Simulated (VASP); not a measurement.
# Zr in VASP: notebook

Runs on Zr. Level: PBE. Tasks: single point.

Everything below comes from runs of VASP 6.6.1. Logs are shortened: lines on timing, memory, paths and dates and some standing lists are left out, and cuts for length are marked.

**1. The cell of the first run**

The cell holds a slab with vacuum, 4 atoms: a = 3.231 Å, b = 3.231 Å, c = 23.763 Å, α = 90.00°, β = 90.00°, γ = 120.00°.

**2. Single point, PBE**

Contents of INCAR:

```
PREC = Accurate
ENCUT = 520
EDIFF = 1E-6
ISMEAR = -1
SIGMA = 0.08
LREAL = F
LASPH = T
NELM = 100
ALGO = Normal
ISIF = 2
LWAVE = F
LCHARG = F
LDIPOL = T
IDIPOL = 3
DIPOL = 0.5 0.5 0.500
GGA = PE
NBANDS = 32
```

Contents of KPOINTS:

```
Automatic mesh
0
Gamma
  15 15 1
```

Contents of POSCAR:

```
Zr
1.0
    3.2310992950      0.0000000000      0.0000000000
   -1.6155496475      2.7982140717      0.0000000000
    0.0000000000      0.0000000000     23.7627000000
Zr
4
Direct
    0.8333333333      0.1666666667      0.3411310215
    0.1666666667      0.8333333333      0.4433785578
    0.8333333333      0.1666666667      0.5566214488
    0.1666666667      0.8333333333      0.6588689719
```

Potentials or basis: VASP PAW PBE potentials, release 64 (Zr_sv).

On the command line:

```
$ cat potpaw_PBE.64/Zr_sv/POTCAR > POTCAR
$ mpirun -np 1 vasp_std > vasp.out
```

OUTCAR:

```text
PREC = Accurate
   ENCUT = 520
   EDIFF = 1E-6
   ISMEAR = -1
   LREAL = F
   LASPH = T
   NELM = 100
   ISIF = 2
   GGA = PE

 ion  position               nearest neighbor table
   1  0.833  0.167  0.341-   2 3.06   2 3.06   2 3.06
   2  0.167  0.833  0.443-   1 3.06   1 3.06   1 3.06   3 3.27   3 3.27   3 3.27
   3  0.833  0.167  0.557-   4 3.06   4 3.06   4 3.06   2 3.27   2 3.27   2 3.27
   4  0.167  0.833  0.659-   3 3.06   3 3.06   3 3.06

  LATTYP: Found a hexagonal cell.
 ALAT       =     3.2310992950
 C/A-ratio  =     7.3543700860

  Lattice vectors:

 A1 = (   3.2310992950,   0.0000000000,   0.0000000000)
 A2 = (  -1.6155496475,   2.7982140717,   0.0000000000)
 A3 = (   0.0000000000,   0.0000000000,  23.7627000000)

Analysis of symmetry for initial positions (statically):
=====================================================================
 Subroutine PRICEL returns:
 Original cell was already a primitive cell.

 Routine SETGRP: Setting up the symmetry group for a
 hexagonal supercell.

 Subroutine GETGRP returns: Found 12 space group operations
 (whereof  4 operations were pure point group operations)
 out of a pool of 24 trial point group operations.

The static configuration has the point symmetry C_2h.
 The point group associated with its full space group is D_3d.

Analysis of symmetry for dynamics (positions and initial velocities):
=====================================================================
 Subroutine PRICEL returns:
 Original cell was already a primitive cell.

 Routine SETGRP: Setting up the symmetry group for a
 hexagonal supercell.

 Subroutine GETGRP returns: Found 12 space group operations
 (whereof  4 operations were pure point group operations)
 out of a pool of 24 trial point group operations.

The dynamic configuration has the point symmetry C_2h.
 The point group associated with its full space group is D_3d.

 Subroutine INISYM returns: Found 12 space group operations
 (whereof  4 operations are pure point group operations),
 and found     1 'primitive' translations

----------------------------------------------------------------------------------------

                                     Primitive cell

  volume of cell :     214.8459

  direct lattice vectors                    reciprocal lattice vectors
     3.231099295  0.000000000  0.000000000     0.309492191  0.178685400  0.000000000
    -1.615549647  2.798214072  0.000000000     0.000000000  0.357370800  0.000000000
     0.000000000  0.000000000 23.762700000     0.000000000  0.000000000  0.042082760

  length of vectors
[... 94 lines left out ...]
   POTIM  = 0.5000    time-step for ionic-motion
   TEBEG  =    0.0;   TEEND  =   0.0 temperature during run
   PSTRESS=    0.0 pullay stress
   NELECT =      48.0000    total number of electrons
   NUPDOWN=      -1.0000    fix difference up-down
   EMIN   =  10.00;   EMAX   =-10.00  energy-range for DOS
   EFERMI =   0.00;   METHOD = LEGACY
   ISMEAR =    -1;   SIGMA  =   0.08  broadening in eV -4-tet -1-fermi 0-gaus
   EFERMI_NEDOS =   21; number of points for ismear=-14 and -15
   IALGO  =     38    algorithm
   IMIX   =      4    mixing-type and parameters
     AMIX     =   0.40;   BMIX     =  1.00
     AMIX_MAG =   1.60;   BMIX_MAG =  1.00
  volume/ion in A,a.u.               =      53.71       362.46
  Fermi-wavevector in a.u.,A,eV,Ry     =   0.993374  1.877205 13.426126  0.986792
  Thomas-Fermi vector in A             =   2.125252
   LORBIT       =      0    0 simple, 1 ext, 2 COOP (PROOUT), +10 PAW based schemes
   GGA     = PE    functional components
   LHFCALC =     F    Hartree Fock is set to
   AEXX    =    0.0000 exact exchange contribution
   IVDW    =     0    specifies the selected vdW correction
   LEPSILON=     F    determine dielectric tensor
   LRPA    =     F    only Hartree local field effects (RPA)
 non-spin polarized calculation
  energy-cutoff  :      520.00
  volume of cell :      214.85
 maximum number of plane-waves:      5862
   NGX = 13   NGY = 13   NGZ = 89

 dipolmoment           0.000000      0.000000      0.000000 electrons x Angstroem

 number of electron      48.0000001 magnetization

 dipolmoment           0.000000      0.000000     -0.000000 electrons x Angstroem

 Free energy of the ion-electron system (eV)
  ---------------------------------------------------
  ext. energy  EPLUGINS =         0.00000000
  ---------------------------------------------------
  free energy    TOTEN  =       -32.33217627 eV

  energy without entropy =      -32.19975612  energy(sigma->0) =      -32.26596619

 E-fermi :   1.6491     XC(G=0):  -5.6221

 val. band max:        1.6303254529   @ k =   0.2667  -0.0000   0.0000
 cond. band min:       1.6494171037   @ k =   0.1333  -0.0000   0.0000
 fundamental gap:      0.0190916508
 Fermi energy:         1.6491471233

 k-point     1 :       0.0000    0.0000    0.0000
  band No.  band energies     occupation
      1     -47.3387      2.00000
      2     -47.3371      2.00000
      3     -47.0250      2.00000
      4     -46.9723      2.00000
      5     -25.7106      2.00000
      6     -25.6093      2.00000
[... 829 lines left out ...]
     31       4.3238      0.00000
     32       5.1249      0.00000

 [... further k-points ...]

------------------------ aborting loop because EDIFF is reached ----------------------------------------

 vacuum level on the upper side and lower side of the slab       (xc-potential included)        -0.190        -0.190

  FORCE on cell =-STRESS in cart. coord.  units (eV):
  Direction    XX          YY          ZZ          XY          YZ          ZX
  --------------------------------------------------------------------------------------
  -------------------------------------------------------------------------------------
  Total       -0.9631714     -0.9631714     -0.0289481      0.0000000      0.0000000      0.0000000
  in kB       -7.1826899     -7.1826899     -0.2158757      0.0000000      0.0000000      0.0000000
  external PRESSURE =      -4.8604185 kB  Pullay stress =       0.0000000 kB

 VOLUME and BASIS-vectors are now :
 -----------------------------------------------------------------------------
  energy-cutoff  :      520.00
  volume of cell :      214.85
      direct lattice vectors                 reciprocal lattice vectors
     3.231099295  0.000000000  0.000000000     0.309492191  0.178685400  0.000000000
    -1.615549647  2.798214072  0.000000000     0.000000000  0.357370800  0.000000000
     0.000000000  0.000000000 23.762700000     0.000000000  0.000000000  0.042082760

 POSITION                                       TOTAL-FORCE (eV/Angst)
 -----------------------------------------------------------------------------------
      2.42332      0.46637      8.10619        -0.000000      0.000000      0.003309
     -0.80777      2.33185     10.53587         0.000000      0.000000     -0.011015
      2.42332      0.46637     13.22683        -0.000000      0.000000      0.011015
     -0.80777      2.33185     15.65651         0.000000     -0.000000     -0.003309
 -----------------------------------------------------------------------------------
    total drift:                               -0.000001      0.000001      0.000000

  FREE ENERGIE OF THE ION-ELECTRON SYSTEM (eV)
  ---------------------------------------------------
  free  energy   TOTEN  =       -32.3321762666 eV

  energy  without entropy=      -32.1997561215  energy(sigma->0) =      -32.26596619

 vacuum level on the upper side and lower side of the slab         5.671         5.671
```

OSZICAR:

```text
N       E                     dE             d eps       ncg     rms          rms(c)
DAV:   1     0.486954415976E+03    0.48695E+03   -0.24907E+04  2024   0.134E+03
DAV:   2     0.896854884410E+01   -0.47799E+03   -0.46233E+03  2104   0.403E+02
DAV:   3    -0.311045851598E+02   -0.40073E+02   -0.39005E+02  2936   0.795E+01
[... 17 lines left out ...]
DAV:  21    -0.323321530520E+02   -0.17796E-04   -0.16296E-06  1608   0.678E-03    0.226E-03
DAV:  22    -0.323321638789E+02   -0.10827E-04   -0.39203E-07  1480   0.323E-03    0.121E-03
DAV:  23    -0.323321734904E+02   -0.96115E-05   -0.35159E-07  1496   0.224E-03    0.861E-04
DAV:  24    -0.323321755203E+02   -0.20299E-05   -0.12716E-07  1448   0.131E-03    0.101E-03
DAV:  25    -0.323321762666E+02   -0.74632E-06   -0.45842E-08  1424   0.119E-03
   1 F= -.32332176E+02 E0= -.32265966E+02  d E =-.132420E+00
```

stdout:

```text
POSCAR found type information on POSCAR Zr
 POSCAR found :  1 types and       4 ions
 scaLAPACK will be used
 LDA part: xc-table for (Slater+PW92), standard interpolation
 POSCAR, INCAR and KPOINTS ok, starting setup
 FFT: planning ... GRIDC
 FFT: planning ... GRID_SOFT
 FFT: planning ... GRID
 WAVECAR not read
 entering main loop
```

It took 6 min on 1 thread of AMD EPYC 7R13 (Zen 3), shared host; peak memory 0.34 GiB.

What came out:

| Item | Value |
| --- | --- |
| Free energy | -32.3322 eV |
| Largest force | 0.011 eV/Å |
| Band gap on the k mesh | zero (bands 24 and 25 overlap by 1.30 eV) |

Forces on the atoms (eV/Å):
```
Zr   0.000  0.000  0.003
Zr   0.000  0.000 -0.011
Zr   0.000  0.000  0.011
Zr   0.000  0.000 -0.003
```

**3. Single point, PBE**

Contents of INCAR:

```
SYSTEM = Zr
ALGO = Normal ; DIPOL = 0.5 0.5 0.500
EDIFF = 1E-6 ; ENCUT = 520
GGA = PE ; IDIPOL = 3
ISIF = 2 ; ISMEAR = -1
LASPH = .TRUE. ; LCHARG = .TRUE.
LDIPOL = .TRUE. ; LELF = .TRUE.
LREAL = .FALSE. ; LVACPOTAV = .TRUE.
LVHAR = .TRUE. ; LWAVE = .FALSE.
NBANDS = 32 ; NELM = 100
PREC = Accurate ; SIGMA = 0.08
```

Contents of KPOINTS:

```
k-points
0
G
  15 15 1
  0 0 0
```

POSCAR is that of step 2.

Potentials or basis: VASP PAW PBE potentials, release 64 (Zr_sv).

On the command line:

```
$ cat potpaw_PBE.64/Zr_sv/POTCAR > POTCAR
$ mpirun -np 1 vasp_std > vasp.out
```

Run time: 6.5 min. Hardware: 1 thread of AMD EPYC 7R13 (Zen 3), shared host; peak memory 0.34 GiB.

It converged, with:

```
Free energy            : -32.3322 eV
Largest force          : 0.011 eV/Å
Band gap on the k mesh : zero (bands 24 and 25 overlap by 1.30 eV)
```

Forces on the atoms (eV/Å):
```
Zr   0.000  0.000  0.003
Zr   0.000  0.000 -0.011
Zr   0.000  0.000  0.011
Zr   0.000  0.000 -0.003
```

Levels at points of the mesh, in eV from the Fermi level:
```tsv
k point	band 22	band 23	band 24	band 25	band 26	band 27
(0.00, 0.00, 0.00)	0.05	0.61	0.72	0.72	0.80	0.80
```

**4. Single point, PBE**

Contents of INCAR:

```
SYSTEM = Zr
ALGO     = Normal         ! electronic algorithm
DIPOL    = 0.5 0.5 0.500
EDIFF    = 1E-6           ! SCF threshold, eV
ENCUT    = 400            ! plane-wave cutoff, eV
GGA      = PE             ! functional
GGA_COMPAT= .FALSE.      
IDIPOL   = 3            
ISIF     = 2              ! what is computed and relaxed
ISMEAR   = -1             ! smearing method
LASPH    = .TRUE.         ! aspherical terms in the spheres
LCHARG   = .FALSE.        ! write CHGCAR
LDIPOL   = .TRUE.       
LREAL    = .FALSE.        ! projectors in reciprocal space
LWAVE    = .FALSE.        ! write WAVECAR
NBANDS   = 32             ! bands
NELM     = 120            ! most SCF steps
NELMDL   = -8           
PREC     = Accurate       ! precision mode
SIGMA    = 0.08           ! smearing width, eV
```

KPOINTS is that of step 3.

Contents of POSCAR:

```
Zr
1.0
    3.2310992950      0.0000000000      0.0000000000
   -1.6155496475      2.7982140717      0.0000000000
    0.0000000000      0.0000000000     23.7627000000
Zr
4
Direct
    0.8333333330      0.1666666670      0.3366620013
    0.1666666670      0.8333333330      0.4455540007
    0.8333333330      0.1666666670      0.5544459993
    0.1666666670      0.8333333330      0.6633379987
```

On the command line:

```
$ cat potpaw_PBE.64/Zr_sv/POTCAR > POTCAR
$ mpirun -np 1 vasp_std > vasp.out
```

It took 3.7 min on 1 thread of Intel Xeon 8481C, shared host; peak memory 0.33 GiB.

The run converged. Its results:

| Item | Value |
| --- | --- |
| Free energy | -32.2398 eV |
| Largest force | 0.609 eV/Å |
| Band gap on the k mesh | zero (bands 24 and 25 overlap by 1.33 eV) |

Forces on the atoms (eV/Å):
```
Zr   0.000  0.000  0.442
Zr   0.000  0.000 -0.609
Zr   0.000  0.000  0.609
Zr   0.000  0.000 -0.442
```

Levels at points of the mesh, in eV from the Fermi level:
```
           k point  band 20  band 21  band 22  band 23  band 24  band 25  band 26  band 27  band 28  band 29
(0.00, 0.00, 0.00)    -2.99    -0.13     0.06     0.40     0.78     0.85     0.85     0.89     0.89     0.92
```

The gap in the log of VASP goes by the Fermi energy; the results here count the filled bands.